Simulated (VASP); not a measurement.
# Be (Fd-3m) in VASP: further runs

Runs on Be. Level: PBE. Tasks: single point.

Program: VASP 6.6.1. These are calculated values, not measurements. Logs are shortened: lines on timing, memory, paths and dates and some standing lists are left out, and cuts for length are marked.

## Step 1: The cell of the first run

Symmetry: Fd-3m, No. 227, cubic system. Conventional cell: a = 4.831 Å, b = 4.831 Å, c = 4.831 Å, α = 90.00°, β = 90.00°, γ = 90.00°. Within 2.8 Å of Be (site symmetry -43m) lie 4 Be at 2.09 Å.

## Step 2: Single point, PBE (volume scaled by 0.96)

Contents of INCAR:

```
  ALGO = Normal
  EDIFF = 1E-6
  ENCUT = 520
  GGA = PE
  ISIF = 2
  ISMEAR = -1
  LASPH = T
  LCHARG = F
  LREAL = F
  LWAVE = F
  NBANDS = 9
  NELM = 80
  PREC = Accurate
  SIGMA = 0.08
```

Contents of KPOINTS:

```
k-points
0
Gamma
  13 13 13
```

Contents of POSCAR:

```
Be
1.0
    0.0000000000      2.4153692854      2.4153692854
    2.4153692854      0.0000000000      2.4153692854
    2.4153692854      2.4153692854      0.0000000000
Be
2
Direct
    0.0000000000      0.0000000000      0.0000000000
    0.2500000000      0.2500000000      0.2500000000
```

Potentials or basis: VASP PAW PBE potentials, release 64 (Be).

Launch:

```
$ cat potpaw_PBE.64/Be/POTCAR > POTCAR
$ mpirun -np 1 vasp_std > vasp.out
```

OUTCAR:

```text
EDIFF = 1E-6
   ENCUT = 520
   GGA = PE
   ISIF = 2
   ISMEAR = -1
   LASPH = T
   LREAL = F
   NELM = 80
   PREC = Accurate

 ion  position               nearest neighbor table
   1  0.000  0.000  0.000-   2 2.09   2 2.09   2 2.09   2 2.09
   2  0.250  0.250  0.250-   1 2.09   1 2.09   1 2.09   1 2.09

  LATTYP: Found a face centered cubic cell.
 ALAT       =     4.8307385708

  Lattice vectors:

 A1 = (   0.0000000000,   2.4153692854,   2.4153692854)
 A2 = (   2.4153692854,   0.0000000000,   2.4153692854)
 A3 = (   2.4153692854,   2.4153692854,   0.0000000000)

Analysis of symmetry for initial positions (statically):
=====================================================================
 Subroutine PRICEL returns:
 Original cell was already a primitive cell.

 Routine SETGRP: Setting up the symmetry group for a
 face centered cubic supercell.

 Subroutine GETGRP returns: Found 48 space group operations
 (whereof 24 operations were pure point group operations)
 out of a pool of 48 trial point group operations.

The static configuration has the point symmetry T_d .
 The point group associated with its full space group is O_h .

Analysis of symmetry for dynamics (positions and initial velocities):
=====================================================================
 Subroutine PRICEL returns:
 Original cell was already a primitive cell.

 Routine SETGRP: Setting up the symmetry group for a
 face centered cubic supercell.

 Subroutine GETGRP returns: Found 48 space group operations
 (whereof 24 operations were pure point group operations)
 out of a pool of 48 trial point group operations.

The dynamic configuration has the point symmetry T_d .
 The point group associated with its full space group is O_h .

 Subroutine INISYM returns: Found 48 space group operations
 (whereof 24 operations are pure point group operations),
 and found     1 'primitive' translations

----------------------------------------------------------------------------------------

                                     Primitive cell

  volume of cell :      28.1826

  direct lattice vectors                    reciprocal lattice vectors
     0.000000000  2.415369285  2.415369285    -0.207007683  0.207007683  0.207007683
     2.415369285  0.000000000  2.415369285     0.207007683 -0.207007683  0.207007683
     2.415369285  2.415369285  0.000000000     0.207007683  0.207007683 -0.207007683

  length of vectors
     3.415848002  3.415848002  3.415848002     0.358547825  0.358547825  0.358547825

  position of ions in fractional coordinates (direct lattice)
     0.000000000  0.000000000  0.000000000
     0.250000000  0.250000000  0.250000000

  ion indices of the primitive-cell ions
   primitive index   ion index
                 1           1
                 2           2

----------------------------------------------------------------------------------------

 KPOINTS: k-points

Automatic generation of k-mesh.
 Grid dimensions read from file:
 generate k-points for:   13   13   13

 Generating k-lattice:

  Cartesian coordinates                     Fractional coordinates (reciprocal lattice)
    -0.015923668  0.015923668  0.015923668     0.076923077  0.000000000  0.000000000
     0.015923668 -0.015923668  0.015923668     0.000000000  0.076923077  0.000000000
     0.015923668  0.015923668 -0.015923668     0.000000000  0.000000000  0.076923077

  Length of vectors
     0.027580602  0.027580602  0.027580602

  Shift w.r.t. Gamma in fractional coordinates (k-lattice)
     0.000000000  0.000000000  0.000000000

 Subroutine IBZKPT returns following result:
 ===========================================

 Found     84 irreducible k-points:

 Following reciprocal coordinates:
            Coordinates               Weight
  0.000000  0.000000  0.000000      1.000000
  0.076923  0.000000  0.000000      8.000000
  0.153846  0.000000  0.000000      8.000000
  0.230769  0.000000  0.000000      8.000000
  0.307692  0.000000  0.000000      8.000000
  0.384615  0.000000  0.000000      8.000000
[... 16 lines left out ...]
  0.384615  0.153846  0.000000     24.000000
  0.461538  0.153846  0.000000     24.000000
 [... further k-points ...]
   k-points           NKPTS =     84   k-points in BZ     NKDIM =     84   number of bands    NBANDS=      9
   number of dos      NEDOS =    301   number of ions     NIONS =      2
   total plane-waves  NPLWV =  21952
   dimension x,y,z NGX =    28 NGY =   28 NGZ =   28
   dimension x,y,z NGXF=    56 NGYF=   56 NGZF=   56
   ions per type =               2
   NGX,Y,Z   is equivalent  to a cutoff of  13.63, 13.63, 13.63 a.u.
   NGXF,Y,Z  is equivalent  to a cutoff of  27.25, 27.25, 27.25 a.u.
 SYSTEM =  unknown system
   PREC   = accura    normal or accurate (medium, high low for compatibility)
   ISTART =      0    job   : 0-new  1-cont  2-samecut
   ICHARG =      2    charge: 1-file 2-atom 10-const
   ISPIN  =      1    spin polarized calculation?
   LNONCOLLINEAR =      F non collinear calculations
   LSORBIT =      F    spin-orbit coupling
   LASPH  =      T    aspherical Exc in radial PAW
   ENCUT  =  520.0 eV  38.22 Ry    6.18 a.u.   6.35  6.35  6.35*2*pi/ulx,y,z
   NELM   =     80;   NELMIN=  2; NELMDL= -5     # of ELM steps
   EDIFF  = 0.1E-05   stopping-criterion for ELM
   LREAL  =      F    real-space projection
   EDIFFG = 0.1E-04   stopping-criterion for IOM
   NSW    =      0    number of steps for IOM
   IBRION =     -1    ionic relax: 0-MD 1-quasi-New 2-CG
   NFREE  =      0    steps in history (QN), initial steepest desc. (CG)
   ISIF   =      2    stress and relaxation
   ISYM   =      2    0-nonsym 1-usesym 2-fastsym
   POTIM  = 0.5000    time-step for ionic-motion
   TEBEG  =    0.0;   TEEND  =   0.0 temperature during run
   PSTRESS=    0.0 pullay stress
   NELECT =       4.0000    total number of electrons
   NUPDOWN=      -1.0000    fix difference up-down
   EMIN   =  10.00;   EMAX   =-10.00  energy-range for DOS
   EFERMI =   0.00;   METHOD = LEGACY
   ISMEAR =    -1;   SIGMA  =   0.08  broadening in eV -4-tet -1-fermi 0-gaus
   EFERMI_NEDOS =   21; number of points for ismear=-14 and -15
   IALGO  =     38    algorithm
   IMIX   =      4    mixing-type and parameters
     AMIX     =   0.40;   BMIX     =  1.00
     AMIX_MAG =   1.60;   BMIX_MAG =  1.00
  volume/ion in A,a.u.               =      14.09        95.09
  Fermi-wavevector in a.u.,A,eV,Ry     =   0.853954  1.613740  9.921884  0.729238
  Thomas-Fermi vector in A             =   1.970476
   LORBIT       =      0    0 simple, 1 ext, 2 COOP (PROOUT), +10 PAW based schemes
   GGA     = PE    functional components
   LHFCALC =     F    Hartree Fock is set to
   AEXX    =    0.0000 exact exchange contribution
   IVDW    =     0    specifies the selected vdW correction
   LEPSILON=     F    determine dielectric tensor
   LRPA    =     F    only Hartree local field effects (RPA)
 non-spin polarized calculation
  energy-cutoff  :      520.00
  volume of cell :       28.18
 maximum number of plane-waves:       770
 NGX is ok and might be reduce to    28
   NGX = 13   NGY = 13   NGZ = 13

 number of electron       4.0000000 magnetization

 Free energy of the ion-electron system (eV)
  ---------------------------------------------------
  ext. energy  EPLUGINS =         0.00000000
  ---------------------------------------------------
  free energy    TOTEN  =        -4.26843169 eV

  energy without entropy =       -4.25165912  energy(sigma->0) =       -4.26004541

 E-fermi :   1.9803     XC(G=0):  -8.6690

 val. band max:        1.9579519101   @ k =  -0.4615   0.3846   0.1538
 cond. band min:       2.0057132977   @ k =  -0.3846   0.3077   0.0769
 fundamental gap:      0.0477613876
 Fermi energy:         1.9802755726

 k-point     1 :       0.0000    0.0000    0.0000
  band No.  band energies     occupation
      1      -5.4579      2.00000
      2       6.9067      0.00000
      3       6.9067      0.00000
      4       6.9067      0.00000
      5       9.4770      0.00000
      6       9.4770      0.00000
      7       9.4770      0.00000
      8      16.5523      0.00000
      9      16.8126      0.00000

 k-point     2 :       0.0769    0.0000    0.0000
  band No.  band energies     occupation
      1      -5.3668      2.00000
      2       6.1550      0.00000
      3       6.6953      0.00000
      4       6.6953      0.00000
      5       9.7520      0.00000
      6       9.7520      0.00000
      7      10.0331      0.00000
      8      16.2771      0.00000
      9      16.9952      0.00000

 k-point     3 :       0.1538    0.0000    0.0000
  band No.  band energies     occupation
      1      -5.0935      2.00000
      2       4.7246      0.00000
      3       6.2615      0.00000
      4       6.2615      0.00000
      5      10.3108      0.00000
      6      10.3108      0.00000
      7      10.9087      0.00000
      8      15.7125      0.00000
      9      16.7581      0.00000

 k-point     4 :       0.2308    0.0000    0.0000
  band No.  band energies     occupation
      1      -4.6392      2.00000
      2       3.1719      0.00000
      3       5.8291      0.00000
      4       5.8291      0.00000
      5      10.7487      0.00000
      6      10.7487      0.00000
      7      11.6400      0.00000
      8      15.1427      0.00000
      9      16.5487      0.00000

 k-point     5 :       0.3077    0.0000    0.0000
  band No.  band energies     occupation
      1      -4.0057      2.00000
      2       1.6502      1.96823
      3       5.4827      0.00000
      4       5.4827      0.00000
      5      10.8608      0.00000
      6      10.8608      0.00000
      7      12.1849      0.00000
      8      14.6782      0.00000
      9      17.1587      0.00000

 k-point     6 :       0.3846    0.0000    0.0000
  band No.  band energies     occupation
      1      -3.1963      2.00000
      2       0.2245      2.00000
      3       5.2478      0.00000
      4       5.2478      0.00000
      5      10.7633      0.00000
      6      10.7633      0.00000
      7      12.5543      0.00000
      8      14.3576      0.00000
      9      18.4028      0.00000
[... 169 lines left out ...]
 k-point    21 :       0.2308    0.1538    0.0000
  band No.  band energies     occupation
      1      -4.6384      2.00000
      2       4.2182      0.00000
      3       4.7793      0.00000
      4       5.6300      0.00000
      5       9.2240      0.00000
      6      12.1816      0.00000
      7      12.3664      0.00000
      8      12.6563      0.00000
      9      18.0902      0.00000

 k-point    22 :       0.3077    0.1538    0.0000
  band No.  band energies     occupation
      1      -4.1251      2.00000
      2       2.8278      0.00005
      3       4.4576      0.00000
      4       5.1742      0.00000
      5       9.5786      0.00000
      6      12.0065      0.00000
      7      12.6880      0.00000
      8      13.2938      0.00000
      9      17.9868      0.00000

 k-point    23 :       0.3846    0.1538    0.0000
  band No.  band energies     occupation
      1      -3.4345      2.00000
      2       1.4083      1.99843
      3       4.2954      0.00000
      4       4.6575      0.00000
      5       9.7143      0.00000
      6      12.4855      0.00000
      7      12.5996      0.00000
      8      13.9261      0.00000
      9      17.7070      0.00000

 k-point    24 :       0.4615    0.1538    0.0000
  band No.  band energies     occupation
      1      -2.5715      2.00000
      2       0.0617      2.00000
      3       4.1888      0.00000
      4       4.2983      0.00000
      5       9.7513      0.00000
      6      12.3024      0.00000
      7      13.1894      0.00000
      8      14.5786      0.00000
      9      17.4960      0.00000

 [... further k-points ...]

------------------------ aborting loop because EDIFF is reached ----------------------------------------

  FORCE on cell =-STRESS in cart. coord.  units (eV):
  Direction    XX          YY          ZZ          XY          YZ          ZX
  --------------------------------------------------------------------------------------
  -------------------------------------------------------------------------------------
  Total        0.3435569      0.3435569      0.3435569      0.0000000      0.0000000     -0.0000000
  in kB       19.5311896     19.5311896     19.5311896      0.0000000      0.0000000     -0.0000000
  external PRESSURE =      19.5311896 kB  Pullay stress =       0.0000000 kB

 VOLUME and BASIS-vectors are now :
 -----------------------------------------------------------------------------
  energy-cutoff  :      520.00
  volume of cell :       28.18
      direct lattice vectors                 reciprocal lattice vectors
     0.000000000  2.415369285  2.415369285    -0.207007683  0.207007683  0.207007683
     2.415369285  0.000000000  2.415369285     0.207007683 -0.207007683  0.207007683
     2.415369285  2.415369285  0.000000000     0.207007683  0.207007683 -0.207007683

 POSITION                                       TOTAL-FORCE (eV/Angst)
 -----------------------------------------------------------------------------------
      0.00000      0.00000      0.00000         0.000000      0.000000     -0.000000
      1.20768      1.20768      1.20768        -0.000000     -0.000000      0.000000
 -----------------------------------------------------------------------------------
    total drift:                                0.000000      0.000000     -0.000000

  FREE ENERGIE OF THE ION-ELECTRON SYSTEM (eV)
  ---------------------------------------------------
  free  energy   TOTEN  =        -4.2684316918 eV

  energy  without entropy=       -4.2516591186  energy(sigma->0) =       -4.26004541
```

It took 30 s on 1 thread of AMD EPYC 7R13, shared host; peak memory 0.13 GiB.

What came out:

```
Free energy            : -4.2684 eV
Pressure               : 2.0 GPa
Band gap on the k mesh : zero (band 2 reaches 6.91 eV, above the bottom of band 3 at 0.58 eV)
```

Caveat: the cell differs from its parent crystal (volume scaled by 0.96).

## Step 3: Single point, PBE

This run uses another cell than the first one, of 14.68 Å³/atom, 1.042 times its volume.

Contents of INCAR:

```
SYSTEM = Be
  PREC = Accurate
  ENCUT = 520
  EDIFF = 1E-7
  ISMEAR = -1
  SIGMA = 0.08
  LREAL = .FALSE.
  LASPH = .TRUE.
  NELM = 60
  ALGO = Normal
  ISIF = 2
  LWAVE = .FALSE.
  LCHARG = .FALSE.
  GGA = PE
  NBANDS = 9
```

Contents of KPOINTS:

```
Automatic mesh
0
G
  13 13 13
  0 0 0
```

Contents of POSCAR:

```
Be
1.0
    0.0000000000      2.4484606479      2.4484606479
    2.4484606479      0.0000000000      2.4484606479
    2.4484606479      2.4484606479      0.0000000000
Be
2
Direct
    0.0000000000      0.0000000000      0.0000000000
    0.2500000000      0.2500000000      0.2500000000
```

Potentials or basis: VASP PAW PBE potentials, release 64 (Be).

Launch:

```
$ cat potpaw_PBE.64/Be/POTCAR > POTCAR
$ mpirun -np 1 vasp_std > vasp.out
```

Wall time 36 s (1 thread of AMD EPYC 7R13, shared host); peak memory 0.13 GiB.

The run converged. Its results:

```
Free energy            : -4.2755 eV
Pressure               : 0.0 GPa
Band gap on the k mesh : zero (band 2 reaches 6.55 eV, above the bottom of band 3 at 0.45 eV)
```

Levels at points of the mesh, in eV from the Fermi level:
| k point | band 1 | band 2 | band 3 | band 4 | band 5 |
| --- | --- | --- | --- | --- | --- |
| (0.00, 0.00, 0.00) | -7.27 | 4.78 | 4.78 | 4.78 | 7.32 |

(Part 1 of 2 ends here.)
